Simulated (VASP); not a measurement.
# HPbNO4 (I-4) in VASP: single point with PBE

Aim: the single point of HPbNO4 with PBE.

All numbers are computed with VASP 6.6.1; they aren't measurements. Logs are shortened: lines on timing, memory, paths and dates and some standing lists are left out, and cuts for length are marked.

**1. The cell of the first run**

It takes space group I-4 (No. 82, tetragonal). The conventional cell has a = 4.873 Å, b = 4.873 Å, c = 6.490 Å, α = 90.00°, β = 90.00°, γ = 90.00°. H (site symmetry -4) has 4 O at 1.70 Å within 2.3 Å. Pb (site symmetry -4) has 12 O at 2.53 to 3.37 Å and 4 H at 2.93 Å and 6 N at 3.25 to 3.45 Å within 3.5 Å. N (site symmetry -4) has 4 O at 1.40 Å within 1.9 Å. O (site symmetry 1) has 1 N at 1.40 Å and 1 H at 1.70 Å within 1.9 Å.

The cell was generated, and may not be a known phase.

**2. Single point, PBE**

Contents of INCAR:

```
SYSTEM = HPbNO4
PREC = Accurate
ENCUT = 600
EDIFF = 1E-6
ISMEAR = 0
SIGMA = 0.2
LREAL = .FALSE.
LASPH = .TRUE.
NELM = 120
ALGO = Normal
ISIF = 2
LWAVE = .FALSE.
LCHARG = .TRUE.
GGA = PE
LELF = .TRUE.
LVHAR = .TRUE.
NBANDS = 31
GGA_COMPAT = .FALSE.
```

Contents of KPOINTS:

```
Automatic mesh
0
G
  5 5 5
  0 0 0
```

Contents of POSCAR:

```
HPbNO4
1.0
   -2.4365349000      2.4365349000      3.2450190394
    2.4365349000     -2.4365349000      3.2450190394
    2.4365349000      2.4365349000     -3.2450190394
H Pb N O
1 1 1 4
Direct
    0.7500000000      0.2500000000      0.5000000000
    0.5000000000      0.5000000000      0.0000000000
    0.0000000000      0.0000000000      0.0000000000
    0.3358277488      0.2297600173      0.3130864782
    0.7702399827      0.0833264609      1.1060677315
    0.9166735391      1.0227412707      0.6869135218
   -0.0227412707      0.6641722512     -0.1060677315
```

Potentials or basis: VASP PAW PBE potentials, release 64 (H, Pb_d, N, O).

Started as:

```sh
> cat potpaw_PBE.64/H/POTCAR potpaw_PBE.64/Pb_d/POTCAR potpaw_PBE.64/N/POTCAR potpaw_PBE.64/O/POTCAR > POTCAR
> mpirun -np 1 vasp_std > vasp.out
```

OUTCAR:

```text
SYSTEM = HPbNO4
   PREC = Accurate
   ENCUT = 600
   EDIFF = 1E-6
   ISMEAR = 0
   LREAL = .FALSE.
   LASPH = .TRUE.
   NELM = 120
   ISIF = 2
   GGA = PE

 ion  position               nearest neighbor table
   1  0.750  0.250  0.500-
   2  0.500  0.500  0.000-   5 2.53   4 2.53   6 2.53   7 2.53   7 2.68   6 2.68   4 2.68   5 2.68

   3  0.000  0.000  0.000-   7 1.40   4 1.40   5 1.40   6 1.40
   4  0.336  0.230  0.313-   3 1.40   2 2.53   2 2.68
   5  0.770  0.083  0.106-   3 1.40   2 2.53   2 2.68
   6  0.917  0.023  0.687-   3 1.40   2 2.53   2 2.68
   7  0.977  0.664  0.894-   3 1.40   2 2.53   2 2.68

  LATTYP: Found a body centered tetragonal cell.
 ALAT       =     4.8730698000
 C/A-ratio  =     1.3318171800

  Lattice vectors:

 A1 = (  -2.4365349000,   2.4365349000,   3.2450190394)
 A2 = (   2.4365349000,  -2.4365349000,   3.2450190394)
 A3 = (   2.4365349000,   2.4365349000,  -3.2450190394)

Analysis of symmetry for initial positions (statically):
=====================================================================
 Subroutine PRICEL returns:
 Original cell was already a primitive cell.

 Routine SETGRP: Setting up the symmetry group for a
 body centered tetragonal supercell.

 Subroutine GETGRP returns: Found  4 space group operations
 (whereof  4 operations were pure point group operations)
 out of a pool of 16 trial point group operations.

The static configuration has the point symmetry S_4 .

Analysis of symmetry for dynamics (positions and initial velocities):
=====================================================================
 Subroutine PRICEL returns:
 Original cell was already a primitive cell.

 Routine SETGRP: Setting up the symmetry group for a
 body centered tetragonal supercell.

 Subroutine GETGRP returns: Found  4 space group operations
 (whereof  4 operations were pure point group operations)
 out of a pool of 16 trial point group operations.

The dynamic configuration has the point symmetry S_4 .

 Subroutine INISYM returns: Found  4 space group operations
 (whereof  4 operations are pure point group operations),
 and found     1 'primitive' translations

----------------------------------------------------------------------------------------

[... 99 lines left out ...]
   LREAL  =      F    real-space projection
   EDIFFG = 0.1E-04   stopping-criterion for IOM
   NSW    =      0    number of steps for IOM
   IBRION =     -1    ionic relax: 0-MD 1-quasi-New 2-CG
   NFREE  =      0    steps in history (QN), initial steepest desc. (CG)
   ISIF   =      2    stress and relaxation
   ISYM   =      2    0-nonsym 1-usesym 2-fastsym
   POTIM  = 0.5000    time-step for ionic-motion
   TEBEG  =    0.0;   TEEND  =   0.0 temperature during run
   PSTRESS=    0.0 pullay stress
   NELECT =      44.0000    total number of electrons
   NUPDOWN=      -1.0000    fix difference up-down
   EMIN   =  10.00;   EMAX   =-10.00  energy-range for DOS
   EFERMI =   0.00;   METHOD = LEGACY
   ISMEAR =     0;   SIGMA  =   0.20  broadening in eV -4-tet -1-fermi 0-gaus
   EFERMI_NEDOS =   21; number of points for ismear=-14 and -15
   IALGO  =     38    algorithm
   IMIX   =      4    mixing-type and parameters
     AMIX     =   0.40;   BMIX     =  1.00
     AMIX_MAG =   1.60;   BMIX_MAG =  1.00
  volume/ion in A,a.u.               =      11.01        74.29
  Fermi-wavevector in a.u.,A,eV,Ry     =   1.358162  2.566554 25.097359  1.844604
  Thomas-Fermi vector in A             =   2.485019
   LORBIT       =      0    0 simple, 1 ext, 2 COOP (PROOUT), +10 PAW based schemes
   GGA     = PE    functional components
   LHFCALC =     F    Hartree Fock is set to
   AEXX    =    0.0000 exact exchange contribution
   IVDW    =     0    specifies the selected vdW correction
   LEPSILON=     F    determine dielectric tensor
   LRPA    =     F    only Hartree local field effects (RPA)
 non-spin polarized calculation
 Gauss-broadening in eV      SIGMA  =   0.20
  energy-cutoff  :      600.00
  volume of cell :       77.06
 maximum number of plane-waves:      2613
 NGX is ok and might be reduce to    40
   NGX = 19   NGY = 19   NGZ = 19

 number of electron      43.9999999 magnetization

 Free energy of the ion-electron system (eV)
  ---------------------------------------------------
  ext. energy  EPLUGINS =         0.00000000
  ---------------------------------------------------
  free energy    TOTEN  =       -36.46183210 eV

  energy without entropy =      -36.46183210  energy(sigma->0) =      -36.46183210

 E-fermi :   4.2905     XC(G=0): -10.2335

 val. band max:        3.3993163670   @ k =  -0.2000   0.4000   0.2000
 cond. band min:       6.3638121680   @ k =   0.4000   0.0000   0.0000
 fundamental gap:      2.9644958010
 Fermi energy:         4.2905285840

 k-point     1 :       0.0000    0.0000    0.0000
  band No.  band energies     occupation
      1     -21.3916      2.00000
      2     -15.4656      2.00000
      3     -15.4442      2.00000
      4     -15.4442      2.00000
      5     -11.7904      2.00000
      6     -11.7795      2.00000
[... 703 lines left out ...]
     30      12.3627      0.00000
     31      13.4492      0.00000

------------------------ aborting loop because EDIFF is reached ----------------------------------------

  FORCE on cell =-STRESS in cart. coord.  units (eV):
  Direction    XX          YY          ZZ          XY          YZ          ZX
  --------------------------------------------------------------------------------------
  -------------------------------------------------------------------------------------
  Total        0.4482842      0.4482842     -0.0974416      0.0000006      0.0000000     -0.0000000
  in kB        9.3205484      9.3205484     -2.0259670      0.0000122      0.0000000     -0.0000000
  external PRESSURE =       5.5383766 kB  Pullay stress =       0.0000000 kB

 VOLUME and BASIS-vectors are now :
 -----------------------------------------------------------------------------
  energy-cutoff  :      600.00
  volume of cell :       77.06
      direct lattice vectors                 reciprocal lattice vectors
    -2.436534900  2.436534900  3.245019039     0.000000000  0.205209455  0.154082301
     2.436534900 -2.436534900  3.245019039     0.205209455  0.000000000  0.154082301
     2.436534900  2.436534900 -3.245019039     0.205209455  0.205209455  0.000000000

 POSITION                                       TOTAL-FORCE (eV/Angst)
 -----------------------------------------------------------------------------------
      0.00000      2.43653      1.62251        -0.000000      0.000000      0.000000
      0.00000      0.00000      3.24502        -0.000000      0.000000      0.000000
      0.00000      0.00000      0.00000        -0.000000      0.000000      0.000000
      0.50441      1.02128      0.81937         0.058899      0.132727      0.114763
     -1.41525      1.93213      2.42565         0.132727     -0.058899     -0.114763
     -0.50441      3.85179      0.81937        -0.058899     -0.132727      0.114763
      1.41525      2.94094      2.42565        -0.132727      0.058899     -0.114763
 -----------------------------------------------------------------------------------
    total drift:                               -0.000002      0.000000     -0.000001

  FREE ENERGIE OF THE ION-ELECTRON SYSTEM (eV)
  ---------------------------------------------------
  free  energy   TOTEN  =       -36.4618321025 eV

  energy  without entropy=      -36.4618321024  energy(sigma->0) =      -36.46183210
```

OSZICAR:

```text
N       E                     dE             d eps       ncg     rms          rms(c)
DAV:   1     0.500205510956E+03    0.50021E+03   -0.24293E+04  1310   0.176E+03
DAV:   2     0.229517785078E+02   -0.47725E+03   -0.44293E+03  1425   0.462E+02
DAV:   3    -0.379430396294E+02   -0.60895E+02   -0.58420E+02  1602   0.164E+02
DAV:   4    -0.405398214308E+02   -0.25968E+01   -0.25702E+01  1588   0.355E+01
DAV:   5    -0.406258827139E+02   -0.86061E-01   -0.86017E-01  1543   0.669E+00    0.143E+01
DAV:   6    -0.365640297243E+02    0.40619E+01   -0.11548E+01  1707   0.269E+01    0.575E+00
DAV:   7    -0.364934915932E+02    0.70538E-01   -0.14757E+00  1415   0.914E+00    0.327E+00
DAV:   8    -0.364616935418E+02    0.31798E-01   -0.14994E-01  1485   0.313E+00    0.961E-01
DAV:   9    -0.364606667329E+02    0.10268E-02   -0.22250E-02  1698   0.127E+00    0.255E-01
DAV:  10    -0.364616839055E+02   -0.10172E-02   -0.48329E-03  1330   0.465E-01    0.574E-02
DAV:  11    -0.364618108870E+02   -0.12698E-03   -0.21794E-04  1450   0.116E-01    0.229E-02
DAV:  12    -0.364618296202E+02   -0.18733E-04   -0.29102E-05  1351   0.352E-02    0.636E-03
DAV:  13    -0.364618317392E+02   -0.21190E-05   -0.35694E-06  1276   0.149E-02    0.256E-03
DAV:  14    -0.364618321025E+02   -0.36323E-06   -0.45765E-07  1006   0.532E-03
   1 F= -.36461832E+02 E0= -.36461832E+02  d E =-.256743E-10
```

stdout:

```text
POSCAR found type information on POSCAR H PbN O
 POSCAR found :  4 types and       7 ions
 scaLAPACK will be used
 LDA part: xc-table for (Slater+PW92), standard interpolation
 POSCAR, INCAR and KPOINTS ok, starting setup
 FFT: planning ... GRIDC
 FFT: planning ... GRID_SOFT
 FFT: planning ... GRID
 WAVECAR not read
 entering main loop
```

Run time: 66 s. Hardware: 1 thread of Intel Xeon (Emerald Rapids), shared host; peak memory 0.27 GiB.

What came out:

```
Free energy            : -36.4618 eV
Pressure               : 0.6 GPa
Largest force          : 0.185 eV/Å
Band gap on the k mesh : 2.96 eV (least direct gap 3.06 eV)
```

Forces in eV/Å, atoms in the order of the input:
```
H    0.000  0.000  0.000
Pb   0.000  0.000  0.000
N    0.000  0.000  0.000
O    0.059  0.133  0.115
O    0.133 -0.059 -0.115
O   -0.059 -0.133  0.115
O   -0.133  0.059 -0.115
```

Stress tensor (GPa, compression positive):
```
 0.93  0.00  0.00
 0.00  0.93  0.00
 0.00  0.00 -0.20
```

Caveat: spin-orbit coupling is left out, which moves the levels of the heavy elements. A k mesh can miss the band edges.
